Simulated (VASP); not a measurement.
Al3H:

```
Al H
1.0
     4.76320    0.00000    0.00000
     0.00000    5.46762    0.00000
    -0.64315    0.00000    4.77599
Al H
6 2
Direct
  0.98351 0.00000 0.58350
  0.98314 0.50000 0.57391
  0.58933 0.00000 0.99467
  0.46004 0.50000 0.98568
  0.47235 0.75331 0.47914
  0.47235 0.24669 0.47914
  0.08177 0.50000 0.94561
  0.95766 0.00000 0.95820
```

| Quantity | Value |
| --- | --- |
| Program | VASP 6.6.1 |
| Task | relaxation of cell and atoms |
| Functional | PBE |
| Potentials or basis | VASP PAW PBE potentials, release 64 (Al, H) |
| Cutoff | 600 eV |
| k mesh | 8 × 8 × 8 |
| Occupations | gaussian, width 0.1 eV |
| Spin | no spin polarisation |

At the start: pressure -0.2 GPa; volume 15.55 Å³/atom.

Where does the relaxation end?

Over 32 steps the energy falls by 10.3 meV/atom and the volume is 15.50 Å³/atom (-0.3 %); space group Pm (No. 6, to 0.1 Å) before, Pma2 (No. 28, to 0.1 Å).

Step by step:
```tsv
step	energy change (eV)	largest force (eV/Å)	pressure (GPa)	volume (Å³)
1	0.0000	0.1014	-0.18	124.38
2	-0.0157	0.0896	-0.04	124.07
3	-0.0308	0.3716	0.54	123.07
4	-0.0329	0.2860	0.34	123.37
5	-0.0445	0.2347	0.04	123.71
6	-0.0515	0.1764	-0.39	124.21
7	-0.0585	0.1098	-0.12	123.48
8	-0.0603	0.0922	0.12	122.89
9	-0.0626	0.0786	0.05	123.04
10	-0.0651	0.0824	-0.13	123.43
11	-0.0667	0.0747	-0.07	123.39
12	-0.0701	0.0886	0.11	123.26
13	-0.0702	0.1593	0.47	122.97
14	-0.0713	0.1235	0.29	123.11
15	-0.0735	0.0864	0.06	123.57
16	-0.0745	0.0787	-0.28	124.27
17	-0.0767	0.0669	-0.21	124.20
18	-0.0784	0.0581	-0.08	124.06
19	-0.0785	0.0655	-0.05	124.03
20	-0.0796	0.0466	0.06	123.85
21	-0.0802	0.0448	0.18	123.65
22	-0.0808	0.0365	-0.05	124.06
23	-0.0808	0.0385	-0.08	124.12
24	-0.0812	0.0296	-0.04	124.04
25	-0.0813	0.0306	0.02	123.94
26	-0.0817	0.0177	0.02	123.94
27	-0.0820	0.0233	0.04	123.95
28	-0.0823	0.0232	-0.03	124.07
29	-0.0824	0.0251	-0.09	124.18
30	-0.0826	0.0171	0.00	124.02
31	-0.0826	0.0159	0.03	123.97
32	-0.0827	0.0098	0.00	124.03
```

Final structure:
```
Al H
1.0
     4.63721    0.00000    0.30100
     0.00000    5.65755    0.00000
    -0.32265    0.00000    4.70649
Al H
6 2
Direct
  0.99854 0.00000 0.57587
  0.99764 0.50000 0.58375
  0.55334 0.00000 0.98514
  0.45185 0.50000 0.98503
  0.49764 0.75006 0.47811
  0.49764 0.24994 0.47811
  0.06677 0.50000 0.96014
  0.93673 0.00000 0.95371
```

Cost: the PBE cell relaxation behind this (8 atoms in its input) took 1.9 h on one MPI rank of Intel Xeon 8259CL. Command: `mpirun -np 1 vasp_std > vasp.out`. The host was shared with other jobs.
